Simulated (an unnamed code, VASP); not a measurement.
**Si2Mo: VASP beside the unnamed code**

File INCAR:

```
PREC     = Accurate       # precision mode
ENCUT    = 520            # plane-wave cutoff, eV
EDIFF    = 1E-8           # SCF threshold, eV
ISMEAR   = -1             # smearing method
SIGMA    = 0.03           # smearing width, eV
LREAL    = False          # projectors in reciprocal space
LASPH    = True           # aspherical terms in the spheres
NELM     = 80             # most SCF steps
ALGO     = Normal         # electronic algorithm
ISIF     = 2              # what is computed and relaxed
LWAVE    = False          # write WAVECAR
LCHARG   = False          # write CHGCAR
GGA      = PS             # functional
LEFG     = True         
NBANDS   = 18             # bands
```

Contents of KPOINTS:

```
Automatic mesh
0
Gamma
  12 12 16
```

The input POSCAR:

```
Si2Mo
1.0
   -1.5723475000      1.6116525000      3.9305000000
    1.6116525000     -1.5723475000      3.9305000000
    1.5883475000      1.5883475000     -3.9145000000
Si Mo
2 1
Direct
    0.3330000000      0.3330000000      0.0000000000
    0.6670000000      0.6670000000      0.0000000000
    0.0000000000      0.0000000000      0.0000000000
```

Input for the unnamed code:

```yaml
crystal:
  lattice:
    - [-1.5723475, 1.6116525, 3.9305]
    - [1.6116525, -1.5723475, 3.9305]
    - [1.5883475, 1.5883475, -3.9145]
  atoms:
    - { symbol: Si, position: [0.333, 0.333, 0.0] }
    - { symbol: Si, position: [0.667, 0.667, 0.0] }
    - { symbol: Mo, position: [0.0, 0.0, 0.0] }
kpoints:
  mp_grid: { grid: [12, 12, 16] }
scf:
  occupations: { method: fermi_dirac, width: 0.03 }
hamiltonian:
  xc: pbesol
  pseudopotentials: { kind: paw }
output:
  forces: true
  stress: true
  eigenvalues: true
  efg: { contact_densities: true }
  write_density: true
  write_potential: true
  elf: true
  volumetric_format: npy
```

Change from the starting cell: equal xy, yz and zx shear strains of +1 %, PAW files.

Alike in both runs: task electric field gradients; functional PBEsol; k mesh 12 × 12 × 16; occupations fermi-dirac, width 0.03 eV; no spin polarisation.

|  | VASP | unnamed code |
| --- | --- | --- |
| version | VASP 6.6.1 | unnamed code |
| potentials or method | VASP PAW PBE potentials, release 64 (Si, Mo_sv) | PAW with the unnamed code's default frozen-core files, scalar-relativistic |
| plane-wave cutoff (eV) | 520 | 420 |
| valence electrons in the cell | 22 | 22 |

```csv
,VASP,unnamed code,unnamed code less VASP
pressure (GPa),-2.3,-2.7,-0.36
"traceless stress, the component that is largest in VASP (GPa)",-1.98,-1.98,+0.003
rms of the force components (eV/Å),0.153,0.155,+0.0021
size of Vzz on the site where it differs most (V/Å²),59.4,59.8,+0.40
```

VASP's potentials were made for PBE, not for PBEsol. Atom by atom the forces differ by 0.002 eV/Å (rms over components).

Run times:

- unnamed code: 25 s of wall time on 1 thread of an Arm Neoverse V2, started by `dft run input.yaml --threads 1 --pin off --max-ram 6144MiB --backend cpu --events-out ev --progress --plain --runs-dir out`.

Each run was timed once on a host shared with other jobs, which can slow it. A time includes anything else that the run computed. The unnamed code was a development build. These times show the scale of the cost.
